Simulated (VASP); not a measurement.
NdS5, 6 atoms in the cell. The structure is cubic, space group P-43m (No. 215). Conventional cell: a = 5.528 Å, b = 5.528 Å, c = 5.528 Å, α = 90.00°, β = 90.00°, γ = 90.00°. Nd (site symmetry -43m) has 4 S at 2.68 Å within 3.5 Å. S (site symmetry 3m) has 1 S at 2.10 Å and 1 Nd at 2.68 Å within 2.8 Å. S (site symmetry -43m) has 4 S at 2.10 Å within 2.8 Å. The cell was generated, and may not be a known phase.

| Quantity | Value |
| --- | --- |
| Program | VASP 6.6.1 |
| Task | single point |
| Functional | PBE |
| Potentials or basis | VASP PAW PBE potentials, release 64 (Nd, S) |
| Cutoff | 690 eV |
| k mesh | 8 × 8 × 8 |
| Occupations | gaussian, width 0.1 eV |
| Spin | no spin polarisation |
| Dipole correction | no |
| Second try | not_converged |
| Further INCAR settings | ALGO = All; EDIFF = 1e-06; NBANDS = 31 |

Potentials or basis: VASP PAW PBE potentials, release 64 (Nd, S).

The run is started by

```console
$ cat potpaw_PBE.64/Nd/POTCAR potpaw_PBE.64/S/POTCAR > POTCAR
$ mpirun -np 4 vasp_std > vasp.out
```

Hardware: 4 MPI ranks on Intel(R) Xeon(R) Platinum 8259CL CPU @ 2.50GHz (Skylake/Cascade Lake) (shared host).

Task: Estimate the wall time of this run.

Result: Run time: 13 min on 4 MPI ranks on Intel(R) Xeon(R) Platinum 8259CL CPU @ 2.50GHz (Skylake/Cascade Lake), with other jobs on the host, peak memory 0.72 GiB a rank. Counts: scf iterations 134, k points 35.
